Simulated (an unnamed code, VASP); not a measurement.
# Two plane-wave programs on Cs

```
Cs
1.0
     0.00000    3.75553    3.75553
     3.75553    0.00000    3.75553
     3.75553    3.75553    0.00000
Cs
1
Direct
  0.00000 0.00000 0.00000
```

Alike in both runs: task single point; functional PBEsol; k mesh 10 × 10 × 10; occupations gaussian, width 0.05 eV; no spin polarisation.

|  | VASP | unnamed code |
| --- | --- | --- |
| version | VASP 6.6.1 | unnamed code |
| potentials or method | VASP PAW PBE potentials, release 64 (Cs_sv) | scalar-relativistic, plane waves, PAW |
| plane-wave cutoff (eV) | 500 | 420 |
| valence electrons in the cell | 9 | 9 |

```tsv
	VASP	unnamed code	unnamed code less VASP
gap on the k mesh at the Fermi level (eV)	none	none	-
pressure (GPa)	0.1	0.1	+0.01
```

VASP's potentials were made for PBE, not for PBEsol. A gap of «none» marks a metal or a gap that the smearing closes.

Neither program's run includes spin-orbit coupling.

Run times:

|  | VASP | unnamed code |
| --- | --- | --- |
| wall time | not given | 5 s |
| run on | 1 core | 1 thread |
| processor | AMD EPYC 7R13 | Arm Neoverse N1 |
| launch command | `mpirun -np 1 vasp_std > vasp.out` | `dft run input.yaml --threads 1 --pin off --max-ram 2560MiB --backend cpu --events-out ev --progress --plain --runs-dir out` |

Each run was timed once on a shared host, so it is rough. A time includes anything else that the run computed. The unnamed code was a development build.
